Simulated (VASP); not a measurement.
Here is a VASP 6.6.1 calculation.

File INCAR:

```
PREC = Accurate
ENCUT = 600
EDIFF = 1E-7
ISMEAR = 0
SIGMA = 0.2
LREAL = False
LASPH = True
NELM = 120
ALGO = Normal
ISIF = 3
LWAVE = False
LCHARG = False
GGA = PE
IBRION = 2
NSW = 36
EDIFFG = -0.08
GGA_COMPAT = False
NELMIN = 4
```

File KPOINTS:

```
regular mesh
0
Gamma
  6 6 6
```

POSCAR

```
GaO3
1.0
    3.5260424500      0.0000000000      0.0000000000
    0.0000000000      3.5260424500      0.0000000000
    0.0000000000      0.0000000000      3.5260424500
Ga O
1 3
Direct
    0.0000000000      0.0000000000      0.0000000000
    0.0000000000      0.5000000000      0.5000000000
    0.5000000000      0.0000000000      0.5000000000
    0.5000000000      0.5000000000      0.0000000000
```

Potentials or basis: VASP PAW PBE potentials, release 64 (Ga_d, O).

Launch:

```bash
$ cat potpaw_PBE.64/Ga_d/POTCAR potpaw_PBE.64/O/POTCAR > POTCAR
$ mpirun -np 1 vasp_std > vasp.out
```

Predict the relaxed cell.

a = 3.295 Å, b = 3.295 Å, c = 3.295 Å, α = 90.00°, β = 90.00°, γ = 90.00°.

Predict the relaxed volume.

8.94 Å³/atom.

The path:
```csv
step,energy change (eV),largest force (eV/Å),pressure (GPa),volume (Å³)
1,0.0000,0.0000,-19.86,43.84
2,-0.6166,0.0000,0.01,35.77
```

Caveat: the volume moved by over 15 % at a fixed basis, so the end points are rough; an odd number of electrons without spin polarisation forces a metal; a magnetic or distorted state may lie lower.

Cost: the PBE cell relaxation behind this (4 atoms in its input) took 36 s on one MPI rank of Intel Xeon 8481C. The host was shared with other jobs, which can slow a run.
